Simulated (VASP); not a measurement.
Write the native input for VASP 6.6.1 that does the following.

```
Task                   : single point
Functional             : PBE
Dispersion             : D3(BJ)
Potentials or basis    : VASP PAW PBE potentials, release 64 (Si, O)
Cutoff                 : 600 eV
k mesh                 : 6 × 6 × 4
Occupations            : gaussian, width 0.05 eV
Spin                   : no spin polarisation
Dipole correction      : no
Further INCAR settings : ALGO = Normal; EDIFF = 1e-06; NBANDS = 34
```

The structure of SiO2 lies in POSCAR:

```
SiO2
1.0
    4.1798594117     -0.4917481661      0.0000000000
   -2.5157961099      3.8657385178      0.0000000000
    0.0000000000      0.0000000000      5.4226224950
Si O
3 6
Direct
    0.4662493943      0.0000000000      0.6666666667
    0.0000000000      0.4662493943      0.3333333333
    0.5337506057      0.5337506057      0.0000000000
    0.2737061067      0.4101938265      0.2200185250
    0.5898061735      0.8635122802      0.8866851916
    0.1364877198      0.7262938933      0.5533518583
    0.4101938265      0.2737061067      0.7799814750
    0.8635122802      0.5898061735      0.1133148084
    0.7262938933      0.1364877198      0.4466481417
```

One way to write it, as run:

INCAR

```
  ALGO = Normal
  EDIFF = 1E-6
  ENCUT = 600
  GGA = PE
  GGA_COMPAT = F
  ISIF = 2
  ISMEAR = 0
  IVDW = 12
  LASPH = T
  LCHARG = F
  LREAL = F
  LWAVE = F
  NBANDS = 34
  NELM = 120
  PREC = Accurate
  SIGMA = 0.05
```

KPOINTS

```
k-points
0
Gamma
  6 6 4
```

Potentials or basis: VASP PAW PBE potentials, release 64 (Si, O).

The run is started by

```bash
$ cat potpaw_PBE.64/Si/POTCAR potpaw_PBE.64/O/POTCAR > POTCAR
$ mpirun -np 1 vasp_std > vasp.out
```

It gave:

```
Pressure                   : 125.3 GPa
Largest force              : 25.362 eV/Å
Band gap on the k mesh     : 7.00 eV (least direct gap 7.49 eV)
Dispersion energy per atom : -0.207 eV
```

Caveat: the stress differs along the axes, from 108 to 136 GPa; forces of over 1 eV/Å act on the atoms, so gaps and moduli don't describe the material at rest.

Run time: 3.2 min on 1 thread of Oxide Virtual Turin-like Processor (shared host), peak memory 0.32 GiB.
